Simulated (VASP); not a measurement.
A run of VASP 6.6.1 is set up as follows.

INCAR

```
PREC     = Accurate       # precision mode
ENCUT    = 400            # plane-wave cutoff, eV
EDIFF    = 1E-6           # SCF threshold, eV
ISMEAR   = 0              # smearing method
SIGMA    = 0.04           # smearing width, eV
LREAL    = F              # projectors in reciprocal space
LASPH    = T              # aspherical terms in the spheres
NELM     = 120            # most SCF steps
ALGO     = Normal         # electronic algorithm
ISIF     = 2              # what is computed and relaxed
LWAVE    = F              # write WAVECAR
LCHARG   = T              # write CHGCAR
LDIPOL   = T            
IDIPOL   = 3            
DIPOL    = 0.5 0.5 0.699
GGA      = PE             # functional
IVDW     = 12             # dispersion correction
LELF     = T              # ELF
LVHAR    = T            
LVACPOTAV= T            
NBANDS   = 18             # bands
GGA_COMPAT= F            
NELMDL   = -8
```

KPOINTS

```
regular mesh
0
Gamma
  12 12 1
```

The input POSCAR:

```
HfS2
1.0
    3.6178544370      0.0000000000      0.0000000000
   -1.8089272185      3.1331538496      0.0000000000
    0.0000000000      0.0000000000     28.3692385693
S Hf
2 1
Direct
    0.3333333333      0.6666666667      0.6469643549
    0.6666666667      0.3333333333      0.7503456048
    0.0000000000      0.0000000000      0.6995515254
```

Potentials or basis: VASP PAW PBE potentials, release 64 (S, Hf_pv).

Run with:

```console
$ cat potpaw_PBE.64/S/POTCAR potpaw_PBE.64/Hf_pv/POTCAR > POTCAR
$ mpirun -np 1 vasp_std > vasp.out
```

(1) What does it give for the band gap on the k mesh?

(2) Predict the dispersion energy per atom.

(3) Estimate the largest force.

Answers

(1) 1.19 eV (least direct gap 2.06 eV).

(2) -0.228 eV.

(3) 0.451 eV/Å.

Caveat: spin-orbit coupling is left out, which moves the levels of the heavy elements.

Cost: the PBE+D3(BJ) single point behind this (3 atoms in its input) needed 1.7 min on one MPI rank of Intel Xeon (Emerald Rapids). The host was shared with other jobs, which can slow a run.
